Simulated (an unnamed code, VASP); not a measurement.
One calculation of Ni, two programs

The input INCAR:

```
SYSTEM = Ni
PREC = Accurate
ENCUT = 600
EDIFF = 1E-7
ISMEAR = 0
SIGMA = 0.1
LREAL = .False.
LASPH = .True.
NELM = 200
ALGO = Normal
ISIF = 3
LWAVE = .False.
LCHARG = .False.
ISPIN = 2
MAGMOM = 0.81
LORBIT = 11
LMAXMIX = 4
GGA = PS
IBRION = 2
NSW = 90
EDIFFG = -0.04
GGA_COMPAT = .False.
NELMIN = 4
```

KPOINTS

```
Automatic mesh
0
Gamma
  10 10 10
  0 0 0
```

File POSCAR:

```
Ni
1.0
   -1.2191303942      1.2191303942      1.8547290463
    1.2191303942     -1.2191303942      1.8547290463
    1.2191303942      1.2191303942     -1.8547290463
Ni
1
Direct
    0.0000000000      0.0000000000      0.0000000000
```

Input for the unnamed code:

```yaml
crystal:
  lattice:
    - [-1.2191303942, 1.2191303942, 1.8547290463]
    - [1.2191303942, -1.2191303942, 1.8547290463]
    - [1.2191303942, 1.2191303942, -1.8547290463]
  atoms:
    - { symbol: Ni, position: [0.0, 0.0, 0.0], spin: 0.81 }
basis:
  ecutwfc: 420
kpoints:
  mp_grid: { grid: [10, 10, 10] }
hamiltonian:
  xc: pbesol
scf:
  occupations: { method: gaussian, width: 0.1 }
  lower_state_search: "off"
output:
  forces: true
  stress: true
  eigenvalues: true
  populations: true
magnetization:
  spin_polarized: true
relax:
  adjacent_minimum: "off"
  f_tol: 0.04
  max_steps: 70
  cell: { stress_tol: 0.4 }
```

Alike in both runs: task relaxation of cell and atoms; functional PBEsol; k mesh 10 × 10 × 10; occupations gaussian, width 0.1 eV; collinear spin.

|  | VASP | unnamed code |
| --- | --- | --- |
| version | VASP 6.6.1 | unnamed code |
| potentials or method | VASP PAW PBE potentials, release 64 (Ni) | scalar-relativistic, plane waves, PAW |
| plane-wave cutoff (eV) | 600 | 420 |
| valence electrons in the cell | 10 | 18 |

```tsv
	VASP	unnamed code	unnamed code less VASP
gap on the k mesh at the Fermi level, each at its own relaxed structure (eV)	none	none	-
net moment per atom (μB)	0.71	0.72	+0.016
size of the moment on the site where the two differ most (μB)	0.71	0.76	+0.045
relaxed volume (Å³/atom)	10.40	10.41	+0.012
relaxed length of the cell vector where the two differ most in proportion (Å)	2.449	2.451	+0.0013
```

VASP's potentials were made for PBE, not for PBEsol. Site moments also hang on the region over which each program counts them. A gap of «none» marks a metal or a gap that the smearing closes. VASP's potentials hold 10 valence electrons a cell and the unnamed code's 18, so a difference there can come from the potentials and not from the codes.

The k mesh is coarse, so the values compare programs but aren't converged.
